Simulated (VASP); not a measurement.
Runs of VASP 6.6.1 on Fe. The structure is that of space group P6_3/mmc (No. 194), or close to it. The cells are those of the table. This isn't the form of Fe at room conditions, which is bcc.

```tsv
cell	gap on the mesh (eV)	pressure (GPa)
a = 2.401, b = 2.401, c = 3.790 Å, angles 90.0, 90.0, 120.0°, 2 atoms	none	12.5
a = 2.434, b = 2.434, c = 3.957 Å, angles 90.0, 90.0, 120.0°, 2 atoms	none	-10.3
a = 2.434, b = 2.434, c = 3.765 Å, angles 90.0, 90.0, 120.0°, 2 atoms	none	5.4
a = 2.434, b = 2.434, c = 3.880 Å, angles 90.0, 90.0, 120.0°, 2 atoms	none	(b)
a = 2.458, b = 2.458, c = 3.842 Å, angles 90.0, 90.0, 120.0°, 2 atoms	none	(a)
```

Alike in all rows: task single point; level PBEsol; potentials or basis VASP PAW PBE potentials, release 64 (Fe); no spin polarisation; k mesh 17 × 17 × 10; cutoff (eV) 520; smearing fermi-dirac 0.08 eV.

Q: Estimate the missing entries.

A: (a) -7.5; (b) -4.7.

Caveats: the PAW data sets were made with another functional, which shifts forces and pressure a little; the run has no spin polarisation; the cell stands under tension (at least some runs); the cell stands under pressure (at least some runs).

A gap of «none» marks levels without a gap at the run's occupations.

Cost: 5 timed runs behind this (PBEsol single point; inputs of 2 atoms) took 52 s to 2 min of wall time each (median 1.7 min), on one MPI rank of Intel Xeon 8259CL. Launch command: `mpirun -np 1 vasp_std > vasp.out`. The hosts were shared with other jobs.
